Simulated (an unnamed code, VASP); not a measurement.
**One calculation of Ge, two programs**

The input INCAR:

```
PREC = Accurate
ENCUT = 600
EDIFF = 1E-6
ISMEAR = 0
SIGMA = 0.1
LREAL = False
LASPH = True
NELM = 100
ALGO = Normal
ISIF = 3
LWAVE = False
LCHARG = False
GGA = PE
IBRION = 2
NSW = 90
EDIFFG = -0.04
```

KPOINTS

```
Automatic mesh
0
Gamma
  4 4 4
```

The input POSCAR:

```
Ge
1.0
    3.3322018100     -4.0888826700      0.0000000000
    3.3322018100      4.0888826700      0.0000000000
    0.0000000000      0.0000000000      4.7580796300
Ge
6
Direct
    0.6039974100      0.3960025900      0.3101849400
    0.8960025900      0.1039974100      0.3101849400
    0.3960025900      0.6039974100      0.6898150600
    0.1039974100      0.8960025900      0.6898150600
    0.7500000000      0.7500000000      0.0000000000
    0.2500000000      0.2500000000      0.0000000000
```

Input for the unnamed code:

```yaml
crystal:
  lattice:
    - [3.33220181, -4.08888267, 0.0]
    - [3.33220181, 4.08888267, 0.0]
    - [0.0, 0.0, 4.75807963]
  atoms:
    - { symbol: Ge, position: [0.60399741, 0.39600259, 0.31018494] }
    - { symbol: Ge, position: [0.89600259, 0.10399741, 0.31018494] }
    - { symbol: Ge, position: [0.39600259, 0.60399741, 0.68981506] }
    - { symbol: Ge, position: [0.10399741, 0.89600259, 0.68981506] }
    - { symbol: Ge, position: [0.75, 0.75, 0.0] }
    - { symbol: Ge, position: [0.25, 0.25, 0.0] }
basis:
  ecutwfc: 420
kpoints:
  mp_grid: { grid: [4, 4, 4] }
hamiltonian:
  xc: pbe
scf:
  occupations: { method: gaussian, width: 0.1 }
  lower_state_search: "off"
output:
  forces: true
  stress: true
  eigenvalues: true
relax:
  adjacent_minimum: "off"
  f_tol: 0.04
  max_steps: 70
  cell: { stress_tol: 0.4 }
```

Alike in both runs: task relaxation of cell and atoms; functional PBE; k mesh 4 × 4 × 4; occupations gaussian, width 0.1 eV; no spin polarisation.

```csv
,VASP,unnamed code
version,VASP 6.6.1,unnamed code
potentials or method,"VASP PAW PBE potentials, release 64 (Ge_d), cutoff 600 eV","scalar-relativistic, plane waves, PAW"
valence electrons in the cell,84,84
```

|  | VASP | unnamed code | unnamed code less VASP |
| --- | --- | --- | --- |
| gap on the k mesh at the Fermi level, each at its own relaxed structure (eV) | none | none | - |
| relaxed volume (Å³/atom) | 25.22 | 25.18 | -0.038 |
| relaxed cell length with the largest relative difference (Å) | 4.697 | 4.669 | -0.0277 |

A gap of «none» marks a metal or a gap that the smearing closes.

Noted on VASP's run: the volume moved by over 15 %.

Cost of the runs:

|  | unnamed code | VASP |
| --- | --- | --- |
| wall time | 81 s | not given |
| run on | 1 thread | 1 core |
| processor | Arm Neoverse V1 | Intel Xeon 6975P-C (Granite Rapids) |
| launch command | `dft run input.yaml --threads 1 --pin off --max-ram 2560MiB --backend cpu --events-out ev --progress --plain --runs-dir out` | `mpirun -np 1 vasp_std > vasp.out` |

Each time is that of a single run on a host shared with other jobs, which can slow it. The unnamed code's time covers its whole relaxation, of 8 steps. The unnamed code was a development build. These times show the scale of the cost.
